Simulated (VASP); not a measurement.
Set up this calculation in VASP 6.6.1, as the native input.

```yaml
Task: single point
Functional: LDA
Potentials_or_basis: VASP PAW LDA potentials, release 64 (Ti_sv, Al)
Cutoff: 400 eV
k_mesh: 3 × 3 × 3, shifted
Occupations: gaussian, width 0.05 eV
Spin: no spin polarisation
Dipole_correction: no
Further_INCAR_settings: ALGO = Normal; EDIFF = 1e-06; NBANDS = 38
```

The structure of Ti4Al3 lies in POSCAR:

```
Ti4Al3
1.0
    5.7345200000      0.0000000000      0.0000000000
   -2.8672600000      4.9662400000      0.0000000000
    0.0000000000      0.0000000000      4.6780800000
Ti Al
4 3
Direct
    0.0000000000      0.0000000000      0.0000000000
    0.0000000000      0.5000000000      0.0000000000
    0.5000000000      0.0000000000      0.0000000000
    0.5000000000      0.5000000000      0.0000000000
    0.1666666331      0.8333332662      0.5000000000
    0.5294855127      0.3128866104      0.5000000000
    0.6666666331      0.8333332662      0.5000000000
```

One way to write it, as run:

INCAR

```
SYSTEM = Ti4Al3
PREC = Accurate
ENCUT = 400
EDIFF = 1E-6
ISMEAR = 0
SIGMA = 0.05
LREAL = .False.
LASPH = .True.
NELM = 120
ALGO = Normal
ISIF = 2
LWAVE = .False.
LCHARG = .False.
GGA = CA
NBANDS = 38
GGA_COMPAT = .False.
```

KPOINTS

```
Automatic mesh
0
Gamma
  3 3 3
  0.5 0.5 0.5
```

Potentials or basis: VASP PAW LDA potentials, release 64 (Ti_sv, Al).

Run with:

```sh
$ cat potpaw_LDA.64/Ti_sv/POTCAR potpaw_LDA.64/Al/POTCAR > POTCAR
$ mpirun -np 1 vasp_std > vasp.out
```

It gave:

| Quantity | Value |
| --- | --- |
| Pressure | -6.9 GPa |
| Largest force | 0.948 eV/Å |
| Band gap on the k mesh | zero (an odd number of electrons rules out a gap without spin polarisation) |

Caveat: the k points lie up to 0.45 Å⁻¹ apart, too coarse for converged energies and pressures of a metal.

Run time: 2.5 min on 1 thread of Intel(R) Xeon(R) Processor (Emerald Rapids) (shared host), peak memory 0.22 GiB.
